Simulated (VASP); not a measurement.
A run of VASP 6.6.1 is set up as follows.

File POSCAR:

```
GaN
1.0
    0.0000000000      2.0799647958      2.0799647958
    2.0799647958      0.0000000000      2.0799647958
    2.0799647958      2.0799647958      0.0000000000
Ga N
1 1
Direct
    0.5000000000      0.5000000000      0.5000000000
    0.0000000000      0.0000000000      0.0000000000
```

INCAR.step1

```
ALGO = Normal
EDIFF = 1E-5
ENCUT = 1460
GGA = PE
GGA_COMPAT = F
ISMEAR = 0
LASPH = T
LCHARG = F
LREAL = F
LWAVE = T
NBANDS = 16
NELM = 120
PREC = Accurate
SIGMA = 0.05
```

File INCAR.step2:

```
ALGO = Normal
EDIFF = 1E-6
ENCUT = 1460
GGA_COMPAT = F
ISIF = 2
ISMEAR = 0
ISTART = 1
LASPH = T
LCHARG = F
LMIXTAU = T
LREAL = F
LWAVE = F
METAGGA = R2SCAN
NBANDS = 16
NELM = 120
PREC = Accurate
SIGMA = 0.05
```

KPOINTS

```
k-points
0
Gamma
  10 10 10
```

Potentials or basis: VASP PAW PBE potentials, release 64 (Ga_d, N_h).

The run is started by

```bash
$ cat potpaw_PBE.64/Ga_d/POTCAR potpaw_PBE.64/N_h/POTCAR > POTCAR
$ cp INCAR.step1 INCAR
$ mpirun -np 1 vasp_std > vasp.out
$ cp INCAR.step2 INCAR
$ mpirun -np 1 vasp_std > vasp.out
```

**Question.** What does it give for the band gap on the k mesh?

**Answer.** 1.46 eV (least direct gap 3.96 eV).

**Question.** Predict the pressure.

**Answer.** 12.2 GPa.

Caveat: the cell stands under pressure; the PAW data sets were made with another functional, which shifts forces and pressure a little. A k mesh can miss the band edges.

The r2SCAN single point behind this (2 atoms in its input) took 3.7 min of wall time on one MPI rank of AMD EPYC 7R13 (Zen 3). The host was shared with other jobs, which can slow a run.
